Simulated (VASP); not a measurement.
# Co (Im-3m) in VASP: a series of runs, part 2 of 2

VASP 6.6.1. The steps go on from the part before.

## (4) Single point, BLYP (volume scaled by 0.88)

Input file INCAR:

```
SYSTEM = Co
AGGAC = 1.0
AGGAX = 1.0
ALDAC = 0.0
ALDAX = 1.0
ALGO = Normal
EDIFF = 1E-6
ENCUT = 520
GGA = B5
ISIF = 2
ISMEAR = -1
LASPH = .TRUE.
LCHARG = .FALSE.
LREAL = .FALSE.
LWAVE = .FALSE.
NBANDS = 10
NELM = 60
PREC = Accurate
SIGMA = 0.1
```

Input file KPOINTS:

```
k-points
0
G
  18 18 18
  0 0 0
```

Input file POSCAR:

```
Co
1.0
   -1.3451712529      1.3451712529      1.3451712529
    1.3451712529     -1.3451712529      1.3451712529
    1.3451712529      1.3451712529     -1.3451712529
Co
1
Direct
    0.0000000000      0.0000000000      0.0000000000
```

Potentials or basis: VASP PAW PBE potentials, release 64 (Co).

Started as:

```sh
> cat potpaw_PBE.64/Co/POTCAR > POTCAR
> mpirun -np 1 vasp_std > vasp.out
```

OUTCAR:

```text
SYSTEM = Co
   EDIFF = 1E-6
   ENCUT = 520
   GGA = B5
   ISIF = 2
   ISMEAR = -1
   LASPH = .TRUE.
   LREAL = .FALSE.
   NELM = 60
   PREC = Accurate

 ion  position               nearest neighbor table
   1  0.000  0.000  0.000-

  LATTYP: Found a body centered cubic cell.
 ALAT       =     2.6903425058

  Lattice vectors:

 A1 = (  -1.3451712529,   1.3451712529,   1.3451712529)
 A2 = (   1.3451712529,  -1.3451712529,   1.3451712529)
 A3 = (   1.3451712529,   1.3451712529,  -1.3451712529)

Analysis of symmetry for initial positions (statically):
=====================================================================
 Subroutine PRICEL returns:
 Original cell was already a primitive cell.

 Routine SETGRP: Setting up the symmetry group for a
 body centered cubic supercell.

 Subroutine GETGRP returns: Found 48 space group operations
 (whereof 48 operations were pure point group operations)
 out of a pool of 48 trial point group operations.

The static configuration has the point symmetry O_h .

Analysis of symmetry for dynamics (positions and initial velocities):
=====================================================================
 Subroutine PRICEL returns:
 Original cell was already a primitive cell.

 Routine SETGRP: Setting up the symmetry group for a
 body centered cubic supercell.

 Subroutine GETGRP returns: Found 48 space group operations
 (whereof 48 operations were pure point group operations)
 out of a pool of 48 trial point group operations.

The dynamic configuration has the point symmetry O_h .

 Subroutine INISYM returns: Found 48 space group operations
 (whereof 48 operations are pure point group operations),
 and found     1 'primitive' translations

[... 108 lines left out ...]
   EFERMI_NEDOS =   21; number of points for ismear=-14 and -15
   IALGO  =     38    algorithm
   IMIX   =      4    mixing-type and parameters
     AMIX     =   0.40;   BMIX     =  1.00
     AMIX_MAG =   1.60;   BMIX_MAG =  1.00
  volume/ion in A,a.u.               =       9.74        65.70
  Fermi-wavevector in a.u.,A,eV,Ry     =   1.594746  3.013632 34.602523  2.543214
  Thomas-Fermi vector in A             =   2.692772
   LORBIT       =      0    0 simple, 1 ext, 2 COOP (PROOUT), +10 PAW based schemes
   GGA     = B5    functional components
   LHFCALC =     F    Hartree Fock is set to
   AEXX    =    0.0000 exact exchange contribution
   IVDW    =     0    specifies the selected vdW correction
   LEPSILON=     F    determine dielectric tensor
   LRPA    =     F    only Hartree local field effects (RPA)
 non-spin polarized calculation
  energy-cutoff  :      520.00
  volume of cell :        9.74
 maximum number of plane-waves:       273
 NGX is ok and might be reduce to    18
   NGX =  9   NGY =  9   NGZ =  9

 number of electron       8.9999994 magnetization

 Free energy of the ion-electron system (eV)
  ---------------------------------------------------
  ext. energy  EPLUGINS =         0.00000000
  ---------------------------------------------------
  free energy    TOTEN  =        -5.56806786 eV

  energy without entropy =       -5.46730004  energy(sigma->0) =       -5.51768395

 E-fermi :  12.2731     XC(G=0): -13.4484

 val. band max:       12.2730596444   @ k =  -0.2222   0.3889   0.0556
 cond. band min:      12.2731591264   @ k =  -0.2222   0.2778   0.0556
 fundamental gap:      0.0000994820
 Fermi energy:        12.2731184895

 k-point     1 :       0.0000    0.0000    0.0000
  band No.  band energies     occupation
      1       3.0085      2.00000
      2      10.2154      2.00000
      3      10.2154      2.00000
      4      10.2154      2.00000
      5      11.9455      1.92718
      6      11.9455      1.92718
      7      39.4543      0.00000
      8      39.4543      0.00000
      9      39.4543      0.00000
     10      45.7681      0.00000
[... 287 lines left out ...]
 k-point    24 :       0.3889    0.1111    0.0000
  band No.  band energies     occupation
      1       7.4579      2.00000
      2       9.0348      2.00000
      3      10.9783      2.00000
      4      11.8694      1.96531
      5      12.4635      0.25932
      6      14.5685      0.00000
      7      21.6938      0.00000
      8      30.2717      0.00000
      9      33.8782      0.00000
     10      39.9689      0.00000

 [... further k-points ...]
[... 5 lines left out ...]
  --------------------------------------------------------------------------------------
  -------------------------------------------------------------------------------------
  Total        2.1277273      2.1277273      2.1277273      0.0000000     -0.0000000      0.0000000
  in kB      350.1336358    350.1336358    350.1336358      0.0000000     -0.0000000      0.0000000
  external PRESSURE =     350.1336358 kB  Pullay stress =       0.0000000 kB

 VOLUME and BASIS-vectors are now :
 -----------------------------------------------------------------------------
  energy-cutoff  :      520.00
  volume of cell :        9.74
      direct lattice vectors                 reciprocal lattice vectors
    -1.345171253  1.345171253  1.345171253     0.000000000  0.371699885  0.371699885
     1.345171253 -1.345171253  1.345171253     0.371699885  0.000000000  0.371699885
     1.345171253  1.345171253 -1.345171253     0.371699885  0.371699885  0.000000000

 POSITION                                       TOTAL-FORCE (eV/Angst)
 -----------------------------------------------------------------------------------
      0.00000      0.00000      0.00000         0.000000      0.000000      0.000000
 -----------------------------------------------------------------------------------
    total drift:                                0.000000      0.000000      0.000000

  FREE ENERGIE OF THE ION-ELECTRON SYSTEM (eV)
  ---------------------------------------------------
  free  energy   TOTEN  =        -5.5680678644 eV

  energy  without entropy=       -5.4673000384  energy(sigma->0) =       -5.51768395
```

stdout:

```text
POSCAR found type information on POSCAR Co
 POSCAR found :  1 types and       1 ions
 scaLAPACK will be used
 -----------------------------------------------------------------------------
|                                                                             |
|                                                                             |
|     You enforced a specific xc type in the INCAR file but a different       |
|     I HOPE YOU KNOW WHAT YOU ARE DOING!                                     |
|                                                                             |
 -----------------------------------------------------------------------------

 LDA part: xc-table for (Slater(with rela. corr.)+VWN5), standard interpolation
 POSCAR, INCAR and KPOINTS ok, starting setup
 FFT: planning ... GRIDC
 FFT: planning ... GRID_SOFT
 FFT: planning ... GRID
 WAVECAR not read
 entering main loop
```

Wall time 12 s (1 thread of Intel Xeon 6975P-C, shared host); peak memory 0.13 GiB.

What came out:

```
Free energy : -5.5681 eV
Pressure    : 35.0 GPa
```

Levels at points of the mesh, in eV from the Fermi level:
```csv
k point,band 2,band 3,band 4,band 5,band 6,band 7,band 8,band 9
"(0.00, 0.00, 0.00)",-2.06,-2.06,-2.06,-0.33,-0.33,27.18,27.18,27.18
"(0.50, 0.00, 0.00)",-3.32,-0.36,-0.10,0.61,1.03,8.55,20.11,22.34
"(0.50, 0.50, 0.50)",-4.80,0.72,0.72,0.72,11.00,11.00,11.00,17.71
```

Caveat: the PAW data sets were made with another functional, which shifts forces and pressure a little; the run has no spin polarisation.

## (5) Summary

| spin | cell | k mesh | smearing | gap on the mesh (eV) | pressure (GPa) |
| --- | --- | --- | --- | --- | --- |
| collinear, ferromagnetic start | a = 2.566 Å, angles 109.5°, 1 atom | 17 × 17 × 17 | fermi-dirac 0.05 eV | none | -15.7 |
| off | a = 2.431 Å, angles 109.5°, 1 atom | 16 × 16 × 16 | fermi-dirac 0.1 eV | none | -0.2 |
| off | a = 2.330 Å, angles 109.5°, 1 atom | 18 × 18 × 18 | fermi-dirac 0.1 eV | none | 35.0 |

Alike in all rows: task single point; level BLYP; potentials or basis VASP PAW PBE potentials, release 64 (Co); cutoff (eV) 520.

Caveats: the PAW data sets were made with another functional, which shifts forces and pressure a little.

Absolute energies hang on the potentials; compare differences alone.
